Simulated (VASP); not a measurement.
# InP (F-43m) in VASP: notebook

InP is run at these levels: PBE; tasks: single point.

All numbers are computed with VASP 6.6.1; they aren't measurements. Logs are shortened: lines on timing, memory, paths and dates and some standing lists are left out, and cuts for length are marked.

**1. The cell of the first run**

The structure is cubic, space group F-43m (No. 216). The conventional cell has a = 5.869 Å, b = 5.869 Å, c = 5.869 Å, α = 90.00°, β = 90.00°, γ = 90.00°. In (site symmetry -43m) has 4 P at 2.54 Å within 3.4 Å. P (site symmetry -43m) has 4 In at 2.54 Å within 3.4 Å.

**2. Single point, PBE**

INCAR reads:

```
PREC = Accurate ; ENCUT = 500
EDIFF = 1E-6 ; ISMEAR = 0
SIGMA = 0.1 ; LREAL = F
LASPH = T ; NELM = 120
ALGO = Normal ; ISIF = 2
LWAVE = F ; LCHARG = F
GGA = PE ; NBANDS = 16
GGA_COMPAT = F
```

KPOINTS reads:

```
regular mesh
0
Gamma
  6 6 6
```

POSCAR reads:

```
InP
1.0
    0.0000000000      2.9345000000      2.9345000000
    2.9345000000      0.0000000000      2.9345000000
    2.9345000000      2.9345000000      0.0000000000
In P
1 1
Direct
    0.0000000000      0.0000000000      0.0000000000
    0.2500000000      0.2500000000      0.2500000000
```

Potentials or basis: VASP PAW PBE potentials, release 64 (In_d, P).

Started as:

```bash
$ cat potpaw_PBE.64/In_d/POTCAR potpaw_PBE.64/P/POTCAR > POTCAR
$ mpirun -np 1 vasp_std > vasp.out
```

OUTCAR:

```text
PREC = Accurate
   ENCUT = 500
   EDIFF = 1E-6
   ISMEAR = 0
   LREAL = F
   LASPH = T
   NELM = 120
   ISIF = 2
   GGA = PE

 ion  position               nearest neighbor table
   1  0.000  0.000  0.000-   2 2.54   2 2.54   2 2.54   2 2.54
   2  0.250  0.250  0.250-   1 2.54   1 2.54   1 2.54   1 2.54

  LATTYP: Found a face centered cubic cell.
 ALAT       =     5.8690000000

  Lattice vectors:

 A1 = (   0.0000000000,   2.9345000000,   2.9345000000)
 A2 = (   2.9345000000,   0.0000000000,   2.9345000000)
 A3 = (   2.9345000000,   2.9345000000,   0.0000000000)

Analysis of symmetry for initial positions (statically):
=====================================================================
 Subroutine PRICEL returns:
 Original cell was already a primitive cell.

 Routine SETGRP: Setting up the symmetry group for a
 face centered cubic supercell.

 Subroutine GETGRP returns: Found 24 space group operations
 (whereof 24 operations were pure point group operations)
 out of a pool of 48 trial point group operations.

The static configuration has the point symmetry T_d .

Analysis of symmetry for dynamics (positions and initial velocities):
=====================================================================
 Subroutine PRICEL returns:
 Original cell was already a primitive cell.

 Routine SETGRP: Setting up the symmetry group for a
 face centered cubic supercell.

 Subroutine GETGRP returns: Found 24 space group operations
 (whereof 24 operations were pure point group operations)
 out of a pool of 48 trial point group operations.

The dynamic configuration has the point symmetry T_d .

 Subroutine INISYM returns: Found 24 space group operations
 (whereof 24 operations are pure point group operations),
 and found     1 'primitive' translations

----------------------------------------------------------------------------------------

                                     Primitive cell

  volume of cell :      50.5397

  direct lattice vectors                    reciprocal lattice vectors
     0.000000000  2.934500000  2.934500000    -0.170386778  0.170386778  0.170386778
     2.934500000  0.000000000  2.934500000     0.170386778 -0.170386778  0.170386778
     2.934500000  2.934500000  0.000000000     0.170386778  0.170386778 -0.170386778

  length of vectors
     4.150009699  4.150009699  4.150009699     0.295118556  0.295118556  0.295118556

  position of ions in fractional coordinates (direct lattice)
     0.000000000  0.000000000  0.000000000
     0.250000000  0.250000000  0.250000000

  ion indices of the primitive-cell ions
   primitive index   ion index
                 1           1
                 2           2

----------------------------------------------------------------------------------------

 KPOINTS: regular mesh

Automatic generation of k-mesh.
 Grid dimensions read from file:
 generate k-points for:    6    6    6

 Generating k-lattice:

  Cartesian coordinates                     Fractional coordinates (reciprocal lattice)
    -0.028397796  0.028397796  0.028397796     0.166666667  0.000000000  0.000000000
     0.028397796 -0.028397796  0.028397796     0.000000000  0.166666667  0.000000000
     0.028397796  0.028397796 -0.028397796     0.000000000  0.000000000  0.166666667

  Length of vectors
     0.049186426  0.049186426  0.049186426

  Shift w.r.t. Gamma in fractional coordinates (k-lattice)
     0.000000000  0.000000000  0.000000000

 Subroutine IBZKPT returns following result:
 ===========================================

 Found     16 irreducible k-points:

 Following reciprocal coordinates:
            Coordinates               Weight
  0.000000  0.000000  0.000000      1.000000
  0.166667  0.000000  0.000000      8.000000
  0.333333  0.000000  0.000000      8.000000
  0.500000  0.000000  0.000000      4.000000
  0.166667  0.166667  0.000000      6.000000
  0.333333  0.166667  0.000000     24.000000
[... 8 lines left out ...]
 -0.333333  0.333333  0.166667     24.000000
 -0.333333  0.500000  0.166667     12.000000
   k-points           NKPTS =     16   k-points in BZ     NKDIM =     16   number of bands    NBANDS=     16
   number of dos      NEDOS =    301   number of ions     NIONS =      2
   total plane-waves  NPLWV =  27000
   dimension x,y,z NGX =    30 NGY =   30 NGZ =   30
   dimension x,y,z NGXF=    60 NGYF=   60 NGZF=   60
   ions per type =               1   1
   NGX,Y,Z   is equivalent  to a cutoff of  12.02, 12.02, 12.02 a.u.
   NGXF,Y,Z  is equivalent  to a cutoff of  24.04, 24.04, 24.04 a.u.
 SYSTEM =  unknown system
   PREC   = accura    normal or accurate (medium, high low for compatibility)
   ISTART =      0    job   : 0-new  1-cont  2-samecut
   ICHARG =      2    charge: 1-file 2-atom 10-const
   ISPIN  =      1    spin polarized calculation?
   LNONCOLLINEAR =      F non collinear calculations
   LSORBIT =      F    spin-orbit coupling
   LASPH  =      T    aspherical Exc in radial PAW
   ENCUT  =  500.0 eV  36.75 Ry    6.06 a.u.   7.57  7.57  7.57*2*pi/ulx,y,z
   NELM   =    120;   NELMIN=  2; NELMDL= -5     # of ELM steps
   EDIFF  = 0.1E-05   stopping-criterion for ELM
   LREAL  =      F    real-space projection
   EDIFFG = 0.1E-04   stopping-criterion for IOM
   NSW    =      0    number of steps for IOM
   IBRION =     -1    ionic relax: 0-MD 1-quasi-New 2-CG
   NFREE  =      0    steps in history (QN), initial steepest desc. (CG)
   ISIF   =      2    stress and relaxation
   ISYM   =      2    0-nonsym 1-usesym 2-fastsym
   POTIM  = 0.5000    time-step for ionic-motion
   TEBEG  =    0.0;   TEEND  =   0.0 temperature during run
   PSTRESS=    0.0 pullay stress
   NELECT =      18.0000    total number of electrons
   NUPDOWN=      -1.0000    fix difference up-down
   EMIN   =  10.00;   EMAX   =-10.00  energy-range for DOS
   EFERMI =   0.00;   METHOD = LEGACY
   ISMEAR =     0;   SIGMA  =   0.10  broadening in eV -4-tet -1-fermi 0-gaus
   EFERMI_NEDOS =   21; number of points for ismear=-14 and -15
   IALGO  =     38    algorithm
   IMIX   =      4    mixing-type and parameters
     AMIX     =   0.40;   BMIX     =  1.00
     AMIX_MAG =   1.60;   BMIX_MAG =  1.00
  volume/ion in A,a.u.               =      25.27       170.53
  Fermi-wavevector in a.u.,A,eV,Ry     =   1.160437  2.192908 18.321795  1.346614
  Thomas-Fermi vector in A             =   2.297019
   LORBIT       =      0    0 simple, 1 ext, 2 COOP (PROOUT), +10 PAW based schemes
   GGA     = PE    functional components
   LHFCALC =     F    Hartree Fock is set to
   AEXX    =    0.0000 exact exchange contribution
   IVDW    =     0    specifies the selected vdW correction
   LEPSILON=     F    determine dielectric tensor
   LRPA    =     F    only Hartree local field effects (RPA)
 non-spin polarized calculation
 Gauss-broadening in eV      SIGMA  =   0.10
  energy-cutoff  :      500.00
  volume of cell :       50.54
 maximum number of plane-waves:      1303
   NGX = 15   NGY = 15   NGZ = 15

 number of electron      18.0000007 magnetization

 Free energy of the ion-electron system (eV)
  ---------------------------------------------------
  ext. energy  EPLUGINS =         0.00000000
  ---------------------------------------------------
  free energy    TOTEN  =        -8.37422639 eV

  energy without entropy =       -8.37422638  energy(sigma->0) =       -8.37422639

 E-fermi :   5.5024     XC(G=0):  -9.2620

 val. band max:        5.1508004900   @ k =   0.0000   0.0000   0.0000
 cond. band min:       5.8384903788   @ k =   0.0000   0.0000   0.0000
 fundamental gap:      0.6876898888
 Fermi energy:         5.5023853142

 k-point     1 :       0.0000    0.0000    0.0000
  band No.  band energies     occupation
      1      -9.0343      2.00000
      2      -9.0343      2.00000
      3      -9.0343      2.00000
      4      -8.8846      2.00000
      5      -8.8846      2.00000
      6      -6.3393      2.00000
[... 8 lines left out ...]
     15      14.5901      0.00000
     16      14.5901      0.00000

 k-point     2 :       0.1667    0.0000    0.0000
  band No.  band energies     occupation
      1      -9.0656      2.00000
      2      -9.0220      2.00000
      3      -9.0220      2.00000
      4      -8.8842      2.00000
      5      -8.8842      2.00000
      6      -6.0281      2.00000
[... 8 lines left out ...]
     15      13.7642      0.00000
     16      14.6219      0.00000

 k-point     3 :       0.3333    0.0000    0.0000
  band No.  band energies     occupation
      1      -9.1238      2.00000
      2      -9.0025      2.00000
      3      -9.0025      2.00000
      4      -8.8777      2.00000
      5      -8.8777      2.00000
      6      -5.2252      2.00000
[... 8 lines left out ...]
     15      14.2421      0.00000
     16      14.2421      0.00000

 k-point     4 :       0.5000    0.0000    0.0000
  band No.  band energies     occupation
      1      -9.1511      2.00000
      2      -8.9960      2.00000
      3      -8.9960      2.00000
      4      -8.8712      2.00000
      5      -8.8712      2.00000
      6      -4.6278      2.00000
[... 8 lines left out ...]
     15      15.7817      0.00000
     16      15.7817      0.00000
[... 172 lines left out ...]
 k-point    14 :       0.5000    0.3333    0.1667
  band No.  band energies     occupation
      1      -9.1643      2.00000
      2      -8.9806      2.00000
      3      -8.9624      2.00000
      4      -8.9037      2.00000
      5      -8.8665      2.00000
      6      -4.6000      2.00000
[... 8 lines left out ...]
     15      16.2450      0.00000
     16      16.8710      0.00000

 k-point    15 :      -0.3333    0.3333    0.1667
  band No.  band energies     occupation
      1      -9.1738      2.00000
      2      -8.9811      2.00000
      3      -8.9518      2.00000
      4      -8.8983      2.00000
      5      -8.8713      2.00000
      6      -4.1231      2.00000
[... 8 lines left out ...]
     15      16.2358      0.00000
     16      16.7024      0.00000

 k-point    16 :      -0.3333    0.5000    0.1667
  band No.  band energies     occupation
      1      -9.1931      2.00000
      2      -8.9630      2.00000
      3      -8.9391      2.00000
      4      -8.9124      2.00000
      5      -8.8630      2.00000
      6      -3.9201      2.00000
[... 8 lines left out ...]
     15      16.3912      0.00000
     16      17.0924      0.00000

------------------------ aborting loop because EDIFF is reached ----------------------------------------

  FORCE on cell =-STRESS in cart. coord.  units (eV):
  Direction    XX          YY          ZZ          XY          YZ          ZX
  --------------------------------------------------------------------------------------
  -------------------------------------------------------------------------------------
  Total        0.9382076      0.9382076      0.9382076      0.0000000      0.0000000      0.0000000
  in kB       29.7424800     29.7424800     29.7424800      0.0000000      0.0000000      0.0000000
  external PRESSURE =      29.7424800 kB  Pullay stress =       0.0000000 kB

 VOLUME and BASIS-vectors are now :
 -----------------------------------------------------------------------------
  energy-cutoff  :      500.00
  volume of cell :       50.54
      direct lattice vectors                 reciprocal lattice vectors
     0.000000000  2.934500000  2.934500000    -0.170386778  0.170386778  0.170386778
     2.934500000  0.000000000  2.934500000     0.170386778 -0.170386778  0.170386778
     2.934500000  2.934500000  0.000000000     0.170386778  0.170386778 -0.170386778

 POSITION                                       TOTAL-FORCE (eV/Angst)
 -----------------------------------------------------------------------------------
      0.00000      0.00000      0.00000        -0.000000     -0.000000     -0.000000
      1.46725      1.46725      1.46725         0.000000      0.000000      0.000000
 -----------------------------------------------------------------------------------
    total drift:                                0.000000      0.000000      0.000000

  FREE ENERGIE OF THE ION-ELECTRON SYSTEM (eV)
  ---------------------------------------------------
  free  energy   TOTEN  =        -8.3742263904 eV

  energy  without entropy=       -8.3742263838  energy(sigma->0) =       -8.37422639
```

It took 13 s on 1 thread of Intel Xeon 8481C, shared host; peak memory 0.16 GiB.

Results:

```yaml
Free_energy: -8.3742 eV
Pressure: 3.0 GPa
Band_gap_on_the_k_mesh: 0.69 eV
```

Levels at points of the mesh, in eV from the valence-band top:
| k point | band 6 | band 7 | band 8 | band 9 | band 10 | band 11 | band 12 | band 13 |
| --- | --- | --- | --- | --- | --- | --- | --- | --- |
| (0.00, 0.00, 0.00) | -11.49 | 0.00 | 0.00 | 0.00 | 0.69 | 4.09 | 4.09 | 4.09 |
| (0.50, 0.00, 0.00) | -9.78 | -5.71 | -0.97 | -0.97 | 1.49 | 4.81 | 4.81 | 7.09 |
| (0.50, 0.50, 0.00) | -9.13 | -5.73 | -2.31 | -2.31 | 1.77 | 2.27 | 9.19 | 9.57 |

Caveat: semilocal functionals underestimate gaps, and a narrow one can read as zero; spin-orbit coupling is left out, which moves the levels of the heavy elements.

**3. Single point, PBE**

This run uses another cell than the first one, of 26.46 Å³/atom.

INCAR reads:

```
  PREC = Accurate
  ENCUT = 500
  EDIFF = 1E-6
  ISMEAR = 0
  SIGMA = 0.02
  LREAL = F
  LASPH = T
  NELM = 120
  ALGO = Normal
  ISIF = 2
  LWAVE = F
  LCHARG = F
  GGA = PE
  NBANDS = 16
  GGA_COMPAT = F
```

KPOINTS reads:

```
Automatic mesh
0
Gamma
  8 8 8
```

POSCAR reads:

```
InP
1.0
    0.0000000000      2.9796918983      2.9796918983
    2.9796918983      0.0000000000      2.9796918983
    2.9796918983      2.9796918983      0.0000000000
In P
1 1
Direct
    0.0000000000      0.0000000000      0.0000000000
    0.2500000000      0.2500000000      0.2500000000
```

Potentials or basis: VASP PAW PBE potentials, release 64 (In_d, P).

Started as:

```bash
$ cat potpaw_PBE.64/In_d/POTCAR potpaw_PBE.64/P/POTCAR > POTCAR
$ mpirun -np 1 vasp_std > vasp.out
```

It took 19 s on 1 thread of Intel Xeon 8481C, shared host; peak memory 0.18 GiB.

It converged, with:

```yaml
Free_energy: -8.4062 eV
Pressure: -0.1 GPa
Band_gap_on_the_k_mesh: 0.44 eV
```

Levels at points of the mesh, in eV from the valence-band top:
| k point | band 5 | band 6 | band 7 | band 8 | band 9 | band 10 | band 11 | band 12 | band 13 | band 14 |
| --- | --- | --- | --- | --- | --- | --- | --- | --- | --- | --- |
| (0.00, 0.00, 0.00) | -13.97 | -11.19 | 0.00 | 0.00 | 0.00 | 0.44 | 4.09 | 4.09 | 4.09 | 8.35 |
| (0.50, 0.00, 0.00) | -13.96 | -9.62 | -5.47 | -0.90 | -0.90 | 1.38 | 4.80 | 4.80 | 6.99 | 9.26 |
| (0.50, 0.50, 0.00) | -13.94 | -9.02 | -5.54 | -2.16 | -2.16 | 1.85 | 2.26 | 8.91 | 9.26 | 9.26 |

Caveat: semilocal functionals underestimate gaps, and a narrow one can read as zero; spin-orbit coupling is left out, which moves the levels of the heavy elements.
